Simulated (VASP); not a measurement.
# SrVO3 (Pm-3m) in VASP: further runs, part 3 of 3

VASP 6.6.1. Earlier steps stand in the parts before.

## Step 7: Relaxation of cell and atoms, PBEsol

This run uses another cell than the first one, of 12.77 Å³/atom.

INCAR

```
PREC = Accurate ; ENCUT = 600
EDIFF = 1E-7 ; ISMEAR = -1
SIGMA = 0.1 ; LREAL = False
LASPH = True ; NELM = 120
ALGO = Normal ; ISIF = 3
LWAVE = False ; LCHARG = False
GGA = PS ; IBRION = 2
NSW = 60 ; EDIFFG = -0.01
ISYM = 0 ; GGA_COMPAT = False
NELMIN = 4
```

KPOINTS

```
regular mesh
0
Gamma
  5 5 5
```

POSCAR

```
SrVO3
1.0
    3.9971440000      0.0000000000      0.0000000000
    0.0000000000      3.9971440000      0.0000000000
    0.0000000000      0.0000000000      3.9971440000
O V Sr
3 1 1
Direct
    0.5000000000      0.5000000000      0.0000000000
    0.0000000000      0.5000000000      0.5000000000
    0.5000000000      0.0000000000      0.5000000000
    0.5000000000      0.5000000000      0.5000000000
    0.0000000000      0.0000000000      0.0000000000
```

Potentials or basis: VASP PAW PBE potentials, release 64 (O, V_sv, Sr_sv).

On the command line:

```
$ cat potpaw_PBE.64/O/POTCAR potpaw_PBE.64/V_sv/POTCAR potpaw_PBE.64/Sr_sv/POTCAR > POTCAR
$ mpirun -np 1 vasp_std > vasp.out
```

OUTCAR:

```text
PREC = Accurate
   ENCUT = 600
   EDIFF = 1E-7
   ISMEAR = -1
   LREAL = False
   LASPH = True
   NELM = 120
   ISIF = 3
   GGA = PS
   IBRION = 2
   NSW = 60
   EDIFFG = -0.01
   ISYM = 0
   NELMIN = 4

 ion  position               nearest neighbor table
   1  0.500  0.500  0.000-   4 2.00   4 2.00   5 2.83   5 2.83   5 2.83   5 2.83
   2  0.000  0.500  0.500-   4 2.00   4 2.00   5 2.83   5 2.83   5 2.83   5 2.83
   3  0.500  0.000  0.500-   4 2.00   4 2.00   5 2.83   5 2.83   5 2.83   5 2.83
   4  0.500  0.500  0.500-   1 2.00   2 2.00   3 2.00   1 2.00   3 2.00   2 2.00   5 3.46   5 3.46
                             5 3.46   5 3.46   5 3.46   5 3.46   5 3.46   5 3.46
   5  0.000  0.000  0.000-   1 2.83   2 2.83   3 2.83   2 2.83   3 2.83   1 2.83   2 2.83   2 2.83
                             1 2.83   3 2.83   3 2.83   1 2.83   4 3.46   4 3.46   4 3.46   4 3.46

IMPORTANT INFORMATION: All symmetrisations will be switched off!
NOSYMM: (Re-)initialisation of all symmetry stuff for point group C_1.

----------------------------------------------------------------------------------------

                                     Primitive cell

  volume of cell :      63.8630

  direct lattice vectors                    reciprocal lattice vectors
     3.997144000  0.000000000  0.000000000     0.250178628  0.000000000  0.000000000
     0.000000000  3.997144000  0.000000000     0.000000000  0.250178628  0.000000000
     0.000000000  0.000000000  3.997144000     0.000000000  0.000000000  0.250178628

  length of vectors
     3.997144000  3.997144000  3.997144000     0.250178628  0.250178628  0.250178628
[... 144 lines left out ...]
  in kB     -202.1481531   -202.1472025   -202.1491476     -0.0000482     -0.0000006     -0.0000393
  external PRESSURE =    -202.1481677 kB  Pullay stress =       0.0000000 kB
[... 182 lines left out ...]
--------------------------------------- Ionic step        6  -------------------------------------------

 number of electron      41.0000006 magnetization

 Free energy of the ion-electron system (eV)
  ---------------------------------------------------
  ext. energy  EPLUGINS =         0.00000000
  ---------------------------------------------------
  free energy    TOTEN  =       -41.39208452 eV

  energy without entropy =      -41.31106314  energy(sigma->0) =      -41.35157383

 E-fermi :   6.3375     XC(G=0): -11.9490

 val. band max:        6.3085173967   @ k =   0.2000   0.0000   0.2000
 cond. band min:       6.5056739543   @ k =   0.2000   0.2000   0.2000
 fundamental gap:      0.1971565576
 Fermi energy:         6.3374568072

 k-point     1 :       0.0000    0.0000    0.0000
  band No.  band energies     occupation
      1     -59.2249      2.00000
      2     -33.1901      2.00000
      3     -33.1901      2.00000
      4     -33.1901      2.00000
      5     -28.0320      2.00000
      6     -13.4516      2.00000
[... 637 lines left out ...]
     23       7.2577      0.00020
     24       8.3800      0.00000

 [... further k-points ...]

------------------------ aborting loop because EDIFF is reached ----------------------------------------

  FORCE on cell =-STRESS in cart. coord.  units (eV):
  Direction    XX          YY          ZZ          XY          YZ          ZX
  --------------------------------------------------------------------------------------
  -------------------------------------------------------------------------------------
  Total        0.0010480      0.0010173      0.0010554      0.0000012     -0.0000002     -0.0000003
  in kB        0.0302126      0.0293282      0.0304257      0.0000340     -0.0000050     -0.0000073
  external PRESSURE =       0.0299888 kB  Pullay stress =       0.0000000 kB
[... 20 lines left out ...]
  FREE ENERGIE OF THE ION-ELECTRON SYSTEM (eV)
  ---------------------------------------------------
  free  energy   TOTEN  =       -41.3920845247 eV

  energy  without entropy=      -41.3110631443  energy(sigma->0) =      -41.35157383

 reached required accuracy - stopping structural energy minimisation
```

OSZICAR:

```text
N       E                     dE             d eps       ncg     rms          rms(c)
DAV:   1     0.466444702092E+03    0.46644E+03   -0.25686E+04  3024   0.195E+03
[... 75 lines left out ...]
DAV:   2    -0.413921208026E+02    0.15477E-03   -0.78119E-04  3192   0.291E-01    0.464E-02
DAV:   3    -0.413920948935E+02    0.25909E-04   -0.27000E-04  3280   0.131E-01    0.375E-02
DAV:   4    -0.413920833500E+02    0.11544E-04   -0.52736E-05  3744   0.723E-02    0.148E-02
DAV:   5    -0.413920833496E+02    0.37380E-09   -0.48062E-06  4456   0.148E-02    0.131E-02
DAV:   6    -0.413920842172E+02   -0.86756E-06   -0.29643E-06  3568   0.103E-02    0.593E-03
DAV:   7    -0.413920844277E+02   -0.21046E-06   -0.14796E-06  3840   0.727E-03    0.124E-03
DAV:   8    -0.413920845247E+02   -0.97060E-07   -0.72450E-08  1712   0.183E-03
   6 F= -.41392085E+02 E0= -.41351574E+02  d E =-.273792E-04
```

Wall time 12 min (1 thread of Intel Xeon 8259CL, shared host); peak memory 0.29 GiB.

Results:

```yaml
Free_energy: -41.3921 eV
Relaxed_volume: 11.12 Å³/atom
Relaxed_cell: a = 3.816 Å, b = 3.816 Å, c = 3.816 Å, α = 90.00°, β = 90.00°, γ = 90.00°
Space_group_after_relaxing_to_0.1_Å: Pm-3m (No. 221)
Energy_gained_by_relaxing: 118.9 meV/atom
Ionic_steps: 6
Pressure_after_relaxing: 0.0 GPa
Band_gap_on_the_k_mesh: zero (an odd number of electrons rules out a gap without spin polarisation)
```

The path:
| step | energy change (eV) | largest force (eV/Å) | pressure (GPa) | volume (Å³) |
| --- | --- | --- | --- | --- |
| 1 | 0.0000 | 0.0000 | -20.21 | 63.86 |
| 2 | -0.1875 | 0.0000 | 26.17 | 50.10 |
| 3 | -0.5946 | 0.0000 | -0.38 | 55.68 |
| 4 | -0.5947 | 0.0000 | 0.18 | 55.53 |
| 5 | -0.5947 | 0.0000 | -0.15 | 55.62 |
| 6 | -0.5947 | 0.0000 | 0.00 | 55.58 |

Final structure:
```cif
data_structure
_symmetry_space_group_name_H-M 'P 1'
_symmetry_Int_Tables_number 1
_cell_length_a 3.8162
_cell_length_b 3.8162
_cell_length_c 3.8162
_cell_angle_alpha 90.000
_cell_angle_beta 90.000
_cell_angle_gamma 90.000
_cell_volume 55.58
loop_
_atom_site_label
_atom_site_type_symbol
_atom_site_fract_x
_atom_site_fract_y
_atom_site_fract_z
_atom_site_occupancy
O1 O 0.50000 0.50000 0.00000 1
O2 O 0.00000 0.50000 0.50000 1
O3 O 0.50000 0.00000 0.50000 1
V1 V 0.50000 0.50000 0.50000 1
Sr1 Sr 0.00000 0.00000 0.00000 1
```

Caveat: the PAW data sets were made with another functional, which shifts forces and pressure a little; an odd number of electrons without spin polarisation forces a metal; a magnetic or distorted state may lie lower; the run has no spin polarisation; semilocal functionals often make such compounds metallic where correlation or magnetic order opens a gap, which also shifts bond lengths. With open d or f shells a metallic result of PBEsol can be an artefact of self-interaction; +U or a hybrid may open a gap.

## Step 8: The runs side by side

```csv
task,spin,cell,gap on the mesh (eV),pressure (GPa)
single point,off,"a = 3.812 Å, 5 atoms",none,0.7
relaxation of cell and atoms,off,"relaxed from a = 3.997 Å, 5 atoms",none,0.0
single point,"non-collinear, zero start, SOC","a = 3.812 Å, 5 atoms",-,0.8
```

Alike in all rows: level PBEsol; potentials or basis VASP PAW PBE potentials, release 64 (O, V_sv, Sr_sv); k mesh 5 × 5 × 5; cutoff (eV) 600; smearing fermi-dirac 0.1 eV.

Caveats: the PAW data sets were made with another functional, which shifts forces and pressure a little; an odd number of electrons without spin polarisation forces a metal (at least some runs); a magnetic or distorted state may lie lower (at least some runs); semilocal functionals often make such compounds metallic where correlation or magnetic order opens a gap, which also shifts bond lengths (at least some runs).

Absolute energies hang on the potentials; compare differences alone.

The gap in the log of VASP goes by the Fermi energy; the results here count the filled bands.